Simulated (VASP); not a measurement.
Here is a VASP 6.6.1 calculation.

INCAR

```
SYSTEM = Pt
PREC = Accurate
ENCUT = 500
EDIFF = 1E-7
ISMEAR = 0
SIGMA = 0.1
LREAL = .FALSE.
LASPH = .TRUE.
NELM = 120
ALGO = Normal
ISIF = 3
LWAVE = .FALSE.
LCHARG = .FALSE.
GGA = PE
IBRION = 2
NSW = 100
EDIFFG = -0.05
GGA_COMPAT = .FALSE.
NELMIN = 4
```

The input KPOINTS:

```
regular mesh
0
G
  8 8 8
  0 0 0
```

Contents of POSCAR:

```
Pt
1.0
    0.0000000000      1.9579000000      1.9579000000
    1.9579000000      0.0000000000      1.9579000000
    1.9579000000      1.9579000000      0.0000000000
Pt
1
Direct
    0.0000000000      0.0000000000      0.0000000000
```

Potentials or basis: VASP PAW PBE potentials, release 64 (Pt).

The run is started by

```bash
$ cat potpaw_PBE.64/Pt/POTCAR > POTCAR
$ mpirun -np 1 vasp_std > vasp.out
```

Task: Predict the relaxed volume.

Result: 15.59 Å³/atom.

Task: What does it give for the band gap on the k mesh?

Result: Zero (bands 5 and 6 overlap by 2.10 eV).

Final structure:
```xyz
1
Lattice="0.0000 1.9830 1.9830 1.9830 0.0000 1.9830 1.9830 1.9830 0.0000" Properties=species:S:1:pos:R:3 pbc="T T T"
Pt    0.0000    0.0000    0.0000
```

Caveat: spin-orbit coupling is left out, which moves the levels of the heavy elements. Zero-point motion and thermal expansion aren't in these numbers.

The PBE cell relaxation behind this took 8.6 s on one MPI rank of Intel Xeon 8259CL. The host was shared with other jobs.
